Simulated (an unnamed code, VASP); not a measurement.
Given: the input of a run of VASP 6.6.1 on CoO.

Contents of INCAR:

```
PREC     = Accurate       # precision mode
ENCUT    = 1340           # plane-wave cutoff, eV
EDIFF    = 1E-6           # SCF threshold, eV
ISMEAR   = -1             # smearing method
SIGMA    = 0.05           # smearing width, eV
LREAL    = False          # projectors in reciprocal space
LASPH    = True           # aspherical terms in the spheres
NELM     = 200            # most SCF steps
ALGO     = Normal         # electronic algorithm
ISIF     = 2              # what is computed and relaxed
LWAVE    = False          # write WAVECAR
LCHARG   = False          # write CHGCAR
ISPIN    = 2              # spin polarisation
MAGMOM   = 2 0            # initial moments
LORBIT   = 11             # projections on sites
LMAXMIX  = 4              # l up to which the mixer works
GGA      = PS             # functional
NBANDS   = 22             # bands
GGA_COMPAT= False
```

The input KPOINTS:

```
regular mesh
0
Gamma
  10 10 10
```

The input POSCAR:

```
CoO
1.0
    1.5805655677      0.9125399560      2.5317845992
   -1.5805655677      0.9125399560      2.5317845992
    0.0000000000     -1.8250799120      2.5317845992
Co O
1 1
Direct
    0.9989783200      0.9989783200      0.9989783200
    0.7510210300      0.7510210300      0.7510210300
```

Potentials or basis: VASP PAW PBE potentials, release 64 (Co_sv, O_h).

The run is started by

```sh
$ cat potpaw_PBE.64/Co_sv/POTCAR potpaw_PBE.64/O_h/POTCAR > POTCAR
$ mpirun -np 1 vasp_std > vasp.out
```

Question: Translate it to the unnamed code. Potentials there: unnamed-code PAW.

Answer: As run (the cutoff follows the program's own potentials):

File input.yaml:

```yaml
crystal:
  lattice:
    - [1.5805655677, 0.912539956, 2.5317845992]
    - [-1.5805655677, 0.912539956, 2.5317845992]
    - [0.0, -1.825079912, 2.5317845992]
  atoms:
    - { symbol: Co, position: [0.99897832, 0.99897832, 0.99897832], spin: 2.0 }
    - { symbol: O, position: [0.75102103, 0.75102103, 0.75102103] }
hamiltonian:
  xc: pbesol
  pseudopotentials: { kind: paw }
magnetization:
  spin_polarized: true
kpoints:
  mp_grid: { grid: [10, 10, 10] }
scf:
  occupations: { method: fermi_dirac, width: 0.05 }
output:
  forces: true
  stress: true
  eigenvalues: true
```

Potentials or basis: unnamed-code PAW.

Run with:

```sh
$ dft run input.yaml --threads 1 --pin off --max-ram 3584MiB --backend cpu --events-out ev --progress --plain --runs-dir out
```

Both were run:

|  | VASP | unnamed code | unnamed code less VASP |
| --- | --- | --- | --- |
| gap on the k mesh at the Fermi level (eV) | none | none | - |
| pressure (GPa) | -4.5 | -3.9 | +0.55 |
| traceless stress, the component that is largest in VASP (GPa) | 3.65 | 3.69 | +0.037 |
| rms of the force components (eV/Å) | 0.144 | 0.146 | +0.0019 |
| net moment per atom (μB) | 1.28 | 1.28 | +0.003 |
| size of the moment on the site where the two differ most (μB) | 2.16 | 2.05 | -0.113 |

VASP's potentials were made for PBE, not for PBEsol. Site moments also hang on the region over which each program counts them. Atom by atom the forces differ by 0.002 eV/Å (rms over components). A gap of «none» marks a metal or a gap that the smearing closes. With one functional, cell and mesh, what is left measures potentials, basis and numerics.

Cost of the runs:

- unnamed code: 7.7 s of wall time on 1 thread of an Intel Xeon at 2.3 GHz, started by `dft run input.yaml --threads 1 --pin off --max-ram 3584MiB --backend cpu --events-out ev --progress --plain --runs-dir out`.

Each run was timed once on a shared host, so it is rough. A run may also have computed things that aren't shown. The unnamed code was a development build.
